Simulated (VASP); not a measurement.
A run of VASP 6.6.1 is set up as follows.

The input INCAR:

```
PREC = Accurate
ENCUT = 400
EDIFF = 1E-8
ISMEAR = -1
SIGMA = 0.03
LREAL = False
LASPH = True
NELM = 120
ALGO = Normal
ISIF = 2
LWAVE = False
LCHARG = False
GGA = PS
LEFG = True
NBANDS = 8
GGA_COMPAT = False
```

The input KPOINTS:

```
Automatic mesh
0
Gamma
  16 16 16
```

Contents of POSCAR:

```
P
1.0
   -1.5275947217      1.5275947217      1.5275947217
    1.5275947217     -1.5275947217      1.5275947217
    1.5275947217      1.5275947217     -1.5275947217
P
1
Direct
    0.0000000000      0.0000000000      0.0000000000
```

Potentials or basis: VASP PAW PBE potentials, release 64 (P).

Run with:

```bash
$ cat potpaw_PBE.64/P/POTCAR > POTCAR
$ mpirun -np 1 vasp_std > vasp.out
```

Question: Estimate the pressure.

Answer: -3.8 GPa.

Question: What does it give for the band gap on the k mesh?

Answer: Zero (an odd number of electrons rules out a gap without spin polarisation).

Caveat: the cell stands under tension; the PAW data sets were made with another functional, which shifts forces and pressure a little; an odd number of electrons without spin polarisation forces a metal; a magnetic or distorted state may lie lower.

Timing: the VASP run behind this needed 5.4 s of wall time on one MPI rank of Intel Xeon 8481C. The host was shared with other jobs, which can slow a run.
